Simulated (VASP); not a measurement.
# AgCl (Fmm2) in VASP: further runs

AgCl is run at these levels: PBE; tasks: single point.

Program: VASP 6.6.1. These are calculated values, not measurements. Logs are shortened: lines on timing, memory, paths and dates and some standing lists are left out, and cuts for length are marked.

**1. The cell of the first run**

Symmetry: Fmm2, No. 42, orthorhombic system. The conventional cell has a = 5.612 Å, b = 5.687 Å, c = 5.687 Å, α = 90.00°, β = 90.00°, γ = 90.00°. Within 3.3 Å of Ag (site symmetry mm2) lie 6 Cl at 2.50 to 3.19 Å. Cl (site symmetry mm2) has 6 Ag at 2.50 to 3.19 Å within 3.3 Å.

**2. Single point, PBE (atoms displaced along a vibrational mode, the cell strained)**

Contents of INCAR:

```
SYSTEM = AgCl
PREC = Accurate ; ENCUT = 520
EDIFF = 1E-7 ; ISMEAR = 0
SIGMA = 0.05 ; LREAL = .FALSE.
LASPH = .TRUE. ; NELM = 80
ALGO = Normal ; ISIF = 2
LWAVE = .FALSE. ; LCHARG = .TRUE.
GGA = PE ; LELF = .TRUE.
LVHAR = .TRUE. ; NBANDS = 16
```

Contents of KPOINTS:

```
regular mesh
0
G
  8 8 8
  0 0 0
```

Contents of POSCAR:

```
AgCl
1.0
    0.0000000000      2.8433429547      2.8060228508
    2.8433429547      0.0000000000      2.8060228508
    2.8433429547      2.8433429547      0.0000000000
Ag Cl
1 1
Direct
    0.4850320454      0.5149679546      0.5149679546
    0.0455448893     -0.0455448893     -0.0455448893
```

Potentials or basis: VASP PAW PBE potentials, release 64 (Ag, Cl).

Run with:

```sh
$ cat potpaw_PBE.64/Ag/POTCAR potpaw_PBE.64/Cl/POTCAR > POTCAR
$ mpirun -np 1 vasp_std > vasp.out
```

OUTCAR:

```text
SYSTEM = AgCl
   PREC = Accurate
   ENCUT = 520
   EDIFF = 1E-7
   ISMEAR = 0
   LREAL = .FALSE.
   LASPH = .TRUE.
   NELM = 80
   ISIF = 2
   GGA = PE

 ion  position               nearest neighbor table
   1  0.485  0.515  0.515-   2 2.50   2 2.83   2 2.83   2 2.86   2 2.86
   2  0.046  0.954  0.954-   1 2.50   1 2.83   1 2.83   1 2.86   1 2.86

  LATTYP: Found a body centered tetragonal cell.
 ALAT       =     4.0210941690
 C/A-ratio  =     1.3956513988

  Lattice vectors:

 A1 = (   0.0000000000,  -2.8433429547,  -2.8060228508)
 A2 = (   0.0000000000,   2.8433429547,  -2.8060228508)
 A3 = (   2.8433429547,   0.0000000000,   2.8060228508)

Analysis of symmetry for initial positions (statically):
=====================================================================
 Subroutine PRICEL returns:
 Original cell was already a primitive cell.

 Routine SETGRP: Setting up the symmetry group for a
 body centered tetragonal supercell.

 Subroutine GETGRP returns: Found  4 space group operations
 (whereof  4 operations were pure point group operations)
 out of a pool of 16 trial point group operations.

The static configuration has the point symmetry C_2v.

Analysis of symmetry for dynamics (positions and initial velocities):
=====================================================================
 Subroutine PRICEL returns:
 Original cell was already a primitive cell.

 Routine SETGRP: Setting up the symmetry group for a
 body centered tetragonal supercell.

 Subroutine GETGRP returns: Found  4 space group operations
 (whereof  4 operations were pure point group operations)
 out of a pool of 16 trial point group operations.

The dynamic configuration has the point symmetry C_2v.

 Subroutine INISYM returns: Found  4 space group operations
 (whereof  4 operations are pure point group operations),
 and found     1 'primitive' translations

----------------------------------------------------------------------------------------

                                     Primitive cell

  volume of cell :      45.3711

  direct lattice vectors                    reciprocal lattice vectors
     0.000000000  2.843342955  2.806022851    -0.175849346  0.175849346  0.178188143
     2.843342955  0.000000000  2.806022851     0.175849346 -0.175849346  0.178188143
     2.843342955  2.843342955  0.000000000     0.175849346  0.175849346 -0.178188143

  length of vectors
     3.994792034  3.994792034  4.021094169     0.305936267  0.305936267  0.305936267

  position of ions in fractional coordinates (direct lattice)
     0.485032045  0.514967955  0.514967955
     0.045544889  0.954455111  0.954455111

  ion indices of the primitive-cell ions
   primitive index   ion index
                 1           1
                 2           2

----------------------------------------------------------------------------------------

 KPOINTS: regular mesh

Automatic generation of k-mesh.
 Grid dimensions read from file:
 generate k-points for:    8    8    8

 Generating k-lattice:

  Cartesian coordinates                     Fractional coordinates (reciprocal lattice)
    -0.021981168  0.021981168  0.022273518     0.125000000  0.000000000  0.000000000
     0.021981168 -0.021981168  0.022273518     0.000000000  0.125000000  0.000000000
     0.021981168  0.021981168 -0.022273518     0.000000000  0.000000000  0.125000000

  Length of vectors
     0.038242033  0.038242033  0.038242033

  Shift w.r.t. Gamma in fractional coordinates (k-lattice)
     0.000000000  0.000000000  0.000000000

 Subroutine IBZKPT returns following result:
 ===========================================

 Found     95 irreducible k-points:

 Following reciprocal coordinates:
            Coordinates               Weight
  0.000000  0.000000  0.000000      1.000000
  0.125000  0.000000  0.000000      8.000000
  0.250000  0.000000  0.000000      8.000000
  0.375000  0.000000  0.000000      8.000000
  0.500000  0.000000  0.000000      4.000000
  0.125000  0.125000  0.000000      2.000000
[... 16 lines left out ...]
  0.000000 -0.125000 -0.125000      2.000000
  0.250000  0.000000  0.125000      8.000000
 [... further k-points ...]
   k-points           NKPTS =     95   k-points in BZ     NKDIM =     95   number of bands    NBANDS=     16
   number of dos      NEDOS =    301   number of ions     NIONS =      2
   total plane-waves  NPLWV =  27000
   dimension x,y,z NGX =    30 NGY =   30 NGZ =   30
   dimension x,y,z NGXF=    60 NGYF=   60 NGZF=   60
   ions per type =               1   1
   NGX,Y,Z   is equivalent  to a cutoff of  12.48, 12.48, 12.40 a.u.
   NGXF,Y,Z  is equivalent  to a cutoff of  24.97, 24.97, 24.81 a.u.
 SYSTEM =  AgCl
   PREC   = accura    normal or accurate (medium, high low for compatibility)
   ISTART =      0    job   : 0-new  1-cont  2-samecut
   ICHARG =      2    charge: 1-file 2-atom 10-const
   ISPIN  =      1    spin polarized calculation?
   LNONCOLLINEAR =      F non collinear calculations
   LSORBIT =      F    spin-orbit coupling
   LASPH  =      T    aspherical Exc in radial PAW
   ENCUT  =  520.0 eV  38.22 Ry    6.18 a.u.   7.43  7.43  7.48*2*pi/ulx,y,z
   NELM   =     80;   NELMIN=  2; NELMDL= -5     # of ELM steps
   EDIFF  = 0.1E-06   stopping-criterion for ELM
   LREAL  =      F    real-space projection
   EDIFFG = 0.1E-05   stopping-criterion for IOM
   NSW    =      0    number of steps for IOM
   IBRION =     -1    ionic relax: 0-MD 1-quasi-New 2-CG
   NFREE  =      0    steps in history (QN), initial steepest desc. (CG)
   ISIF   =      2    stress and relaxation
   ISYM   =      2    0-nonsym 1-usesym 2-fastsym
   POTIM  = 0.5000    time-step for ionic-motion
   TEBEG  =    0.0;   TEEND  =   0.0 temperature during run
   PSTRESS=    0.0 pullay stress
   NELECT =      18.0000    total number of electrons
   NUPDOWN=      -1.0000    fix difference up-down
   EMIN   =  10.00;   EMAX   =-10.00  energy-range for DOS
   EFERMI =   0.00;   METHOD = LEGACY
   ISMEAR =     0;   SIGMA  =   0.05  broadening in eV -4-tet -1-fermi 0-gaus
   EFERMI_NEDOS =   21; number of points for ismear=-14 and -15
   IALGO  =     38    algorithm
   IMIX   =      4    mixing-type and parameters
     AMIX     =   0.40;   BMIX     =  1.00
     AMIX_MAG =   1.60;   BMIX_MAG =  1.00
  volume/ion in A,a.u.               =      22.69       153.09
  Fermi-wavevector in a.u.,A,eV,Ry     =   1.202927  2.273202 19.688069  1.447032
  Thomas-Fermi vector in A             =   2.338694
   LORBIT       =      0    0 simple, 1 ext, 2 COOP (PROOUT), +10 PAW based schemes
   GGA     = PE    functional components
   LHFCALC =     F    Hartree Fock is set to
   AEXX    =    0.0000 exact exchange contribution
   IVDW    =     0    specifies the selected vdW correction
   LEPSILON=     F    determine dielectric tensor
   LRPA    =     F    only Hartree local field effects (RPA)
 non-spin polarized calculation
 Gauss-broadening in eV      SIGMA  =   0.05
  energy-cutoff  :      520.00
  volume of cell :       45.37
 maximum number of plane-waves:      1246
 NGX is ok and might be reduce to    30

 number of electron      17.9999996 magnetization

 Free energy of the ion-electron system (eV)
  ---------------------------------------------------
  ext. energy  EPLUGINS =         0.00000000
  ---------------------------------------------------
  free energy    TOTEN  =        -5.34273631 eV

  energy without entropy =       -5.34273631  energy(sigma->0) =       -5.34273631

 E-fermi :   3.2798     XC(G=0):  -9.6228

 val. band max:        3.0012505679   @ k =   0.5000   0.0000   0.0000
 cond. band min:       4.0514010079   @ k =   0.0000   0.0000   0.0000
 fundamental gap:      1.0501504400
 Fermi energy:         3.2798205505

 k-point     1 :       0.0000    0.0000    0.0000
  band No.  band energies     occupation
      1     -11.7550      2.00000
      2      -0.2585      2.00000
      3       0.2325      2.00000
      4       0.2904      2.00000
      5       0.8490      2.00000
      6       0.8984      2.00000
[... 8 lines left out ...]
     15      15.8718      0.00000
     16      16.3901      0.00000

 k-point     2 :       0.1250    0.0000    0.0000
  band No.  band energies     occupation
      1     -11.7063      2.00000
      2      -0.4905      2.00000
      3       0.0617      2.00000
      4       0.1305      2.00000
      5       0.8604      2.00000
      6       0.8681      2.00000
[... 8 lines left out ...]
     15      15.2913      0.00000
     16      15.9025      0.00000

 k-point     3 :       0.2500    0.0000    0.0000
  band No.  band energies     occupation
      1     -11.5849      2.00000
      2      -0.9991      2.00000
      3      -0.3534      2.00000
      4      -0.2955      2.00000
      5       0.9367      2.00000
      6       0.9481      2.00000
[... 8 lines left out ...]
     15      15.4332      0.00000
     16      15.7456      0.00000

 k-point     4 :       0.3750    0.0000    0.0000
  band No.  band energies     occupation
      1     -11.4574      2.00000
      2      -1.5133      2.00000
      3      -0.7112      2.00000
      4      -0.5780      2.00000
      5       1.0574      2.00000
      6       1.0656      2.00000
[... 8 lines left out ...]
     15      16.2822      0.00000
     16      16.3459      0.00000
[... 324 lines left out ...]
 k-point    22 :       0.1250    0.0000    0.1250
  band No.  band energies     occupation
      1     -11.6934      2.00000
      2      -0.4749      2.00000
      3      -0.0141      2.00000
      4       0.0982      2.00000
      5       0.8514      2.00000
      6       0.8761      2.00000
[... 8 lines left out ...]
     15      16.0802      0.00000
     16      17.2477      0.00000

 k-point    23 :       0.0000   -0.1250   -0.1250
  band No.  band energies     occupation
      1     -11.6918      2.00000
      2      -0.7168      2.00000
      3       0.1770      2.00000
      4       0.2315      2.00000
      5       0.8080      2.00000
      6       0.9224      2.00000
[... 8 lines left out ...]
     15      16.8458      0.00000
     16      17.2403      0.00000

 k-point    24 :       0.2500    0.0000    0.1250
  band No.  band energies     occupation
      1     -11.6012      2.00000
      2      -0.8352      2.00000
      3      -0.3423      2.00000
      4      -0.0745      2.00000
      5       0.8608      2.00000
      6       0.9418      2.00000
[... 8 lines left out ...]
     15      16.2258      0.00000
     16      16.9075      0.00000

 [... further k-points ...]

------------------------ aborting loop because EDIFF is reached ----------------------------------------

  FORCE on cell =-STRESS in cart. coord.  units (eV):
  Direction    XX          YY          ZZ          XY          YZ          ZX
  --------------------------------------------------------------------------------------
  -------------------------------------------------------------------------------------
  Total        0.9451229     -0.2746733     -0.2422615      0.0000000      0.0000000      0.0000000
  in kB       33.3748376     -9.6994534     -8.5549057      0.0000000      0.0000000      0.0000000
  external PRESSURE =       5.0401595 kB  Pullay stress =       0.0000000 kB

 VOLUME and BASIS-vectors are now :
 -----------------------------------------------------------------------------
  energy-cutoff  :      520.00
  volume of cell :       45.37
      direct lattice vectors                 reciprocal lattice vectors
     0.000000000  2.843342955  2.806022851    -0.175849346  0.175849346  0.178188143
     2.843342955  0.000000000  2.806022851     0.175849346 -0.175849346  0.178188143
     2.843342955  2.843342955  0.000000000     0.175849346  0.175849346 -0.178188143

 POSITION                                       TOTAL-FORCE (eV/Angst)
 -----------------------------------------------------------------------------------
      2.92846      2.84334      2.80602        -0.458671      0.000000      0.000000
      5.42769      2.84334      2.80602         0.458671      0.000000      0.000000
 -----------------------------------------------------------------------------------
    total drift:                               -0.000340     -0.000000     -0.000000

  FREE ENERGIE OF THE ION-ELECTRON SYSTEM (eV)
  ---------------------------------------------------
  free  energy   TOTEN  =        -5.3427363136 eV

  energy  without entropy=       -5.3427363136  energy(sigma->0) =       -5.34273631
```

Wall time 44 s (1 thread of Intel Xeon Platinum 8488C (Sapphire Rapids), shared host); peak memory 0.21 GiB.

What came out:

```
Free energy            : -5.3427 eV
Pressure               : 0.5 GPa
Largest force          : 0.459 eV/Å
Band gap on the k mesh : 1.05 eV (least direct gap 1.99 eV)
```

Forces on the atoms (eV/Å):
```
Ag  -0.459  0.000  0.000
Cl   0.459  0.000  0.000
```

Caveat: the cell differs from its parent crystal (atoms displaced along a vibrational mode, the cell strained). A k mesh can miss the band edges.

**3. Single point, PBE (atoms displaced along a vibrational mode, the cell strained)**

Contents of INCAR:

```
SYSTEM = AgCl
ALGO     = Normal         ! electronic algorithm
EDIFF    = 1E-6           ! SCF threshold, eV
ENCUT    = 520            ! plane-wave cutoff, eV
GGA      = PE             ! functional
ISIF     = 2              ! what is computed and relaxed
ISMEAR   = 0              ! smearing method
LASPH    = .True.         ! aspherical terms in the spheres
LCHARG   = .False.        ! write CHGCAR
LREAL    = .False.        ! projectors in reciprocal space
LWAVE    = .False.        ! write WAVECAR
NBANDS   = 16             ! bands
NELM     = 60             ! most SCF steps
PREC     = Accurate       ! precision mode
SIGMA    = 0.05           ! smearing width, eV
```

Contents of KPOINTS:

```
k-points
0
Gamma
  8 8 8
  0 0 0
```

Contents of POSCAR:

```
AgCl
1.0
    0.0000000000      2.8809436609      2.8060228508
    2.8809436609      0.0000000000      2.8060228508
    2.8809436609      2.8809436609      0.0000000000
Ag Cl
1 1
Direct
    0.4925160227      0.5074839773      0.5074839773
    0.0227724446     -0.0227724446     -0.0227724446
```

Potentials or basis: VASP PAW PBE potentials, release 64 (Ag, Cl).

Run with:

```sh
$ cat potpaw_PBE.64/Ag/POTCAR potpaw_PBE.64/Cl/POTCAR > POTCAR
$ mpirun -np 1 vasp_std > vasp.out
```

Wall time 43 s (1 thread of Intel Xeon Platinum 8488C (Sapphire Rapids), shared host); peak memory 0.21 GiB.

The run converged. Its results:

```yaml
Free_energy: -5.3797 eV
Pressure: -1.7 GPa
Largest_force: 0.076 eV/Å
Band_gap_on_the_k_mesh: 0.92 eV (least direct gap 2.42 eV)
```

Forces on the atoms (eV/Å):
```
Ag  -0.076  0.000  0.000
Cl   0.076  0.000  0.000
```

Stress tensor (GPa, compression positive):
```
-1.19  0.00  0.00
 0.00 -1.96  0.00
 0.00  0.00 -1.88
```

Levels at points of the mesh, in eV from the valence-band top:
| k point | band 6 | band 7 | band 8 | band 9 | band 10 | band 11 | band 12 | band 13 |
| --- | --- | --- | --- | --- | --- | --- | --- | --- |
| (0.00, 0.00, 0.00) | -2.12 | -1.79 | -1.75 | -1.50 | 0.92 | 10.69 | 10.74 | 10.75 |
| (0.50, 0.00, 0.00) | -1.87 | -1.60 | -0.13 | 0.00 | 4.45 | 6.04 | 7.72 | 7.94 |
| (0.50, 0.50, 0.00) | -1.79 | -1.78 | -1.78 | -1.73 | 2.50 | 7.88 | 8.50 | 11.00 |
| (0.50, 0.00, 0.50) | -1.79 | -1.78 | -1.77 | -1.73 | 2.50 | 8.03 | 8.23 | 11.01 |
| (0.00, 0.50, 0.50) | -1.98 | -1.79 | -1.78 | -1.75 | 2.51 | 8.16 | 8.30 | 10.93 |

Caveat: the cell differs from its parent crystal (atoms displaced along a vibrational mode, the cell strained).

(Continued in part 2 of 2.)
